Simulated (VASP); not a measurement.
# Ru in VASP: single point with PBE

Aim: the single point of Ru with PBE.

All numbers are computed with VASP 6.6.1; they aren't measurements. Logs are shortened: lines on timing, memory, paths and dates and some standing lists are left out, and cuts for length are marked.

## Step 1: The cell of the first run

The cell holds a slab with vacuum, 9 atoms: a = 4.811 Å, b = 4.811 Å, c = 25.319 Å, α = 90.00°, β = 90.00°, γ = 120.00°.

## Step 2: Single point, PBE

INCAR

```
PREC     = Accurate       # precision mode
ENCUT    = 400            # plane-wave cutoff, eV
EDIFF    = 1E-6           # SCF threshold, eV
ISMEAR   = 1              # smearing method
SIGMA    = 0.1            # smearing width, eV
LREAL    = False          # projectors in reciprocal space
LASPH    = True           # aspherical terms in the spheres
NELM     = 120            # most SCF steps
ALGO     = Normal         # electronic algorithm
ISIF     = 2              # what is computed and relaxed
LWAVE    = False          # write WAVECAR
LCHARG   = False          # write CHGCAR
LDIPOL   = True         
IDIPOL   = 3            
DIPOL    = 0.5 0.5 0.668
GGA      = PE             # functional
NBANDS   = 73             # bands
GGA_COMPAT= False        
NELMDL   = -8
```

KPOINTS

```
regular mesh
0
Gamma
  9 9 1
```

POSCAR

```
Ru
1.0
    4.8111002956      0.0000000000      0.0000000000
   -2.4055501478      4.1665350762      0.0000000000
    0.0000000000      0.0000000000     25.3194414372
Ru
9
Direct
    0.3333333333      0.6666666667      0.5910519885
    1.0000000000      0.0000000000      0.5867053172
    0.6666666667      0.3333333333      0.5833303132
    0.9913692858      0.3259845958      0.6687411892
    0.6740154042      0.6653846899      0.6687411892
    0.3346153101      1.0086307142      0.6687411892
    0.3333333333      0.6666666667      0.7481402904
    1.0000000000      0.0000000000      0.7491592426
    0.6666666667      0.3333333333      0.7491928441
```

Potentials or basis: VASP PAW PBE potentials, release 64 (Ru_pv).

Launch:

```
$ cat potpaw_PBE.64/Ru_pv/POTCAR > POTCAR
$ mpirun -np 1 vasp_std > vasp.out
```

OUTCAR:

```text
PREC = Accurate
   ENCUT = 400
   EDIFF = 1E-6
   ISMEAR = 1
   LREAL = False
   LASPH = True
   NELM = 120
   ISIF = 2
   GGA = PE
   NELMDL = -8

 ion  position               nearest neighbor table
   1  0.333  0.667  0.591-   6 2.56   4 2.56   5 2.56   2 2.78   2 2.78   2 2.78   3 2.78   3 2.78
                             3 2.78
   2  0.000  0.000  0.587-   4 2.62   5 2.62   6 2.62   3 2.78   3 2.78   3 2.78   1 2.78   1 2.78
                             1 2.78
   3  0.667  0.333  0.583-   4 2.68   6 2.68   5 2.68   2 2.78   2 2.78   2 2.78   1 2.78   1 2.78
                             1 2.78
   4  0.991  0.326  0.669-   1 2.56   9 2.58   8 2.58   7 2.60   2 2.62   3 2.68   6 2.74   5 2.74
                             6 2.75   5 2.75   5 2.84   6 2.84
   5  0.674  0.665  0.669-   1 2.56   9 2.58   8 2.58   7 2.60   2 2.62   3 2.68   4 2.74   6 2.74
                             6 2.75   4 2.75   4 2.84   6 2.84
   6  0.335  0.009  0.669-   1 2.56   9 2.58   8 2.58   7 2.60   2 2.62   3 2.68   4 2.74   5 2.74
                             4 2.75   5 2.75   5 2.84   4 2.84
   7  0.333  0.667  0.748-   6 2.60   4 2.60   5 2.60   8 2.78   8 2.78   8 2.78   9 2.78   9 2.78
                             9 2.78
   8  0.000  0.000  0.749-   4 2.58   5 2.58   6 2.58   9 2.78   9 2.78   9 2.78   7 2.78   7 2.78
                             7 2.78
   9  0.667  0.333  0.749-   4 2.58   6 2.58   5 2.58   8 2.78   8 2.78   8 2.78   7 2.78   7 2.78
                             7 2.78

  LATTYP: Found a hexagonal cell.
 ALAT       =     4.8111002956
 C/A-ratio  =     5.2627132842

  Lattice vectors:

 A1 = (   4.8111002956,   0.0000000000,   0.0000000000)
 A2 = (  -2.4055501478,   4.1665350762,   0.0000000000)
 A3 = (   0.0000000000,   0.0000000000,  25.3194414372)

Analysis of symmetry for initial positions (statically):
=====================================================================
 Subroutine PRICEL returns:
 Original cell was already a primitive cell.

 Routine SETGRP: Setting up the symmetry group for a
 hexagonal supercell.

 Subroutine GETGRP returns: Found  3 space group operations
 (whereof  3 operations were pure point group operations)
 out of a pool of 24 trial point group operations.

The static configuration has the point symmetry C_3 .

Analysis of symmetry for dynamics (positions and initial velocities):
=====================================================================
 Subroutine PRICEL returns:
 Original cell was already a primitive cell.

 Routine SETGRP: Setting up the symmetry group for a
 hexagonal supercell.
[... 124 lines left out ...]
   ISMEAR =     1;   SIGMA  =   0.10  broadening in eV -4-tet -1-fermi 0-gaus
   EFERMI_NEDOS =   21; number of points for ismear=-14 and -15
   IALGO  =     38    algorithm
   IMIX   =      4    mixing-type and parameters
     AMIX     =   0.40;   BMIX     =  1.00
     AMIX_MAG =   1.60;   BMIX_MAG =  1.00
  volume/ion in A,a.u.               =      56.39       380.56
  Fermi-wavevector in a.u.,A,eV,Ry     =   1.028902  1.944342 14.403650  1.058638
  Thomas-Fermi vector in A             =   2.162922
   LORBIT       =      0    0 simple, 1 ext, 2 COOP (PROOUT), +10 PAW based schemes
   GGA     = PE    functional components
   LHFCALC =     F    Hartree Fock is set to
   AEXX    =    0.0000 exact exchange contribution
   IVDW    =     0    specifies the selected vdW correction
   LEPSILON=     F    determine dielectric tensor
   LRPA    =     F    only Hartree local field effects (RPA)
 non-spin polarized calculation
 Methfessel and Paxton  Order N= 1 SIGMA  =   0.10
  energy-cutoff  :      400.00
  volume of cell :      507.54
 maximum number of plane-waves:      9264
   NGX = 15   NGY = 15   NGZ = 83

 dipolmoment           0.000000      0.000000      0.015521 electrons x Angstroem

 number of electron     126.0000021 magnetization

 dipolmoment           0.000000      0.000000     -0.004470 electrons x Angstroem

 Free energy of the ion-electron system (eV)
  ---------------------------------------------------
  ext. energy  EPLUGINS =         0.00000000
  ---------------------------------------------------
  free energy    TOTEN  =       -76.33466708 eV

  energy without entropy =      -76.32914738  energy(sigma->0) =      -76.33282718

 E-fermi :  -0.5452     XC(G=0):  -4.2777

 val. band max:       -0.5467486300   @ k =   0.2222   0.1111   0.0000
 cond. band min:      -0.5324371027   @ k =   0.3333   0.2222   0.0000
 fundamental gap:      0.0143115273
 Fermi energy:        -0.5452482194

 k-point     1 :       0.0000    0.0000    0.0000
  band No.  band energies     occupation
      1     -44.2369      2.00000
      2     -44.1544      2.00000
      3     -44.0779      2.00000
      4     -44.0681      2.00000
      5     -44.0681      2.00000
      6     -44.0202      2.00000
[... 1129 lines left out ...]
     72       0.2321     -0.00000
     73       0.5297     -0.00000

------------------------ aborting loop because EDIFF is reached ----------------------------------------

 vacuum level on the upper side and lower side of the slab       (xc-potential included)        -0.127        -0.086

  FORCE on cell =-STRESS in cart. coord.  units (eV):
  Direction    XX          YY          ZZ          XY          YZ          ZX
  --------------------------------------------------------------------------------------
  -------------------------------------------------------------------------------------
  Total      -17.2238367    -17.2238367     -1.6351060     -0.0000004      0.0000000      0.0000000
  in kB      -54.3709482    -54.3709482     -5.1615830     -0.0000014      0.0000000      0.0000000
  external PRESSURE =     -37.9678265 kB  Pullay stress =       0.0000000 kB

 VOLUME and BASIS-vectors are now :
 -----------------------------------------------------------------------------
  energy-cutoff  :      400.00
  volume of cell :      507.54
      direct lattice vectors                 reciprocal lattice vectors
     4.811100296  0.000000000  0.000000000     0.207852661  0.120003790  0.000000000
    -2.405550148  4.166535076  0.000000000     0.000000000  0.240007580  0.000000000
     0.000000000  0.000000000 25.319441437     0.000000000  0.000000000  0.039495342

 POSITION                                       TOTAL-FORCE (eV/Angst)
 -----------------------------------------------------------------------------------
     -0.00000      2.77769     14.96511         0.000000     -0.000000     -1.132888
      0.00000      0.00000     14.85505         0.000000      0.000000      0.320718
      2.40555      1.38885     14.76960         0.000000      0.000000      1.427306
      3.98540      1.35823     16.93215         0.021543      0.142319     -0.323628
      1.64214      2.77235     16.93215        -0.134023     -0.052503     -0.323628
      1.58911      0.03596     16.93215         0.112480     -0.089816     -0.323628
     -0.00000      2.77769     18.94249        -0.000000      0.000000      0.233221
      0.00000      0.00000     18.96829        -0.000000      0.000000      0.077035
      2.40555      1.38885     18.96914         0.000000      0.000000      0.045493
 -----------------------------------------------------------------------------------
    total drift:                                0.000001     -0.000000     -0.002875

  FREE ENERGIE OF THE ION-ELECTRON SYSTEM (eV)
  ---------------------------------------------------
  free  energy   TOTEN  =       -76.3346670766 eV

  energy  without entropy=      -76.3291473831  energy(sigma->0) =      -76.33282718

 vacuum level on the upper side and lower side of the slab         4.209         4.249
```

stdout:

```text
POSCAR found type information on POSCAR Ru
 POSCAR found :  1 types and       9 ions
 scaLAPACK will be used
 LDA part: xc-table for (Slater+PW92), standard interpolation
 POSCAR, INCAR and KPOINTS ok, starting setup
 FFT: planning ... GRIDC
 FFT: planning ... GRID_SOFT
 FFT: planning ... GRID
 WAVECAR not read
 entering main loop
```

Run time: 29 min. Hardware: 1 thread of Oxide Virtual Turin-like, shared host; peak memory 0.53 GiB.

What came out:

- Free energy: -76.3347 eV
- Largest force: 1.427 eV/Å
- Band gap on the k mesh: zero (bands 63 and 64 overlap by 0.27 eV)

Forces in eV/Å, atoms in the order of the input:
```
Ru   0.000  0.000 -1.133
Ru   0.000  0.000  0.321
Ru   0.000  0.000  1.427
Ru   0.022  0.142 -0.324
Ru  -0.134 -0.053 -0.324
Ru   0.112 -0.090 -0.324
Ru   0.000  0.000  0.233
Ru   0.000  0.000  0.077
Ru   0.000  0.000  0.045
```
